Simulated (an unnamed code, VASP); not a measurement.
One calculation of Mg3Cd2Te3, two programs

File INCAR:

```
PREC = Accurate
ENCUT = 600
EDIFF = 1E-6
ISMEAR = 0
SIGMA = 0.1
LREAL = False
LASPH = True
NELM = 100
ALGO = Fast
ISIF = 3
LWAVE = False
LCHARG = False
GGA = PE
IBRION = 2
NSW = 100
EDIFFG = -0.01
```

The input KPOINTS:

```
Automatic mesh
0
Gamma
  6 6 6
```

The input POSCAR:

```
Mg3Cd2Te3
1.0
    6.0710723763      0.0000000000      0.0000000000
    0.0000000000      6.0710723763      0.0000000000
    0.0000000000      0.0000000000      6.0710723763
Mg Cd Te
3 2 3
Direct
    0.5000000000      0.0000000000      0.0000000000
    0.0000000000      0.5000000000      0.0000000000
    0.0000000000      0.0000000000      0.5000000000
    0.0000000000      0.0000000000      0.0000000000
    0.5000000000      0.5000000000      0.5000000000
    0.0000000000      0.5000000000      0.5000000000
    0.5000000000      0.0000000000      0.5000000000
    0.5000000000      0.5000000000      0.0000000000
```

Input for the unnamed code:

```yaml
crystal:
  lattice:
    - [6.0710723763, 0.0, 0.0]
    - [0.0, 6.0710723763, 0.0]
    - [0.0, 0.0, 6.0710723763]
  atoms:
    - { symbol: Mg, position: [0.5, 0.0, 0.0] }
    - { symbol: Mg, position: [0.0, 0.5, 0.0] }
    - { symbol: Mg, position: [0.0, 0.0, 0.5] }
    - { symbol: Cd, position: [0.0, 0.0, 0.0] }
    - { symbol: Cd, position: [0.5, 0.5, 0.5] }
    - { symbol: Te, position: [0.0, 0.5, 0.5] }
    - { symbol: Te, position: [0.5, 0.0, 0.5] }
    - { symbol: Te, position: [0.5, 0.5, 0.0] }
basis:
  ecutwfc: 420
kpoints:
  mp_grid: { grid: [6, 6, 6] }
hamiltonian:
  xc: pbe
scf:
  occupations: { method: gaussian, width: 0.1 }
output:
  forces: true
  stress: true
  eigenvalues: true
relax:
  adjacent_minimum: "off"
  f_tol: 0.01
  max_steps: 80
  cell: { stress_tol: 0.05 }
```

Alike in both runs: task relaxation of cell and atoms; functional PBE; k mesh 6 × 6 × 6; occupations gaussian, width 0.1 eV; no spin polarisation.

```csv
,VASP,unnamed code
version,VASP 6.6.1,unnamed code
potentials or method,"VASP PAW PBE potentials, release 64 (Mg, Cd, Te)","scalar-relativistic, plane waves, PAW"
plane-wave cutoff (eV),600,420
valence electrons in the cell,48,118
```

VASP gave:

| Property | Result |
| --- | --- |
| gap on the k mesh at the Fermi level, each at its own relaxed structure (eV) | none |
| relaxed volume (Å³/atom) | 27.46 |
| relaxed length of the cell vector where the two differ most in proportion (Å) | 6.034 |

Q: Which values does the unnamed code return?

A: gap on the k mesh at the Fermi level, each at its own relaxed structure (eV): none; relaxed volume (Å³/atom): 27.43; relaxed length of the cell vector where the two differ most in proportion (Å): 6.032.

A gap of «none» marks a metal or a gap that the smearing closes. VASP's potentials hold 48 valence electrons a cell and the unnamed code's 118, so a difference there can come from the potentials and not from the codes.

Spin-orbit coupling is off throughout.

How long it took:

- unnamed code: 64 s of wall time on 1 thread of an Intel Xeon Platinum 8375C (Ice Lake), started by `dft run input.yaml --threads 1 --pin off --max-ram 2560MiB --backend cpu --events-out ev --progress --plain --runs-dir out`.

Each run was timed once on a shared host, so it is rough. The unnamed code's time covers its whole relaxation, of 4 steps. The unnamed code was a development build.
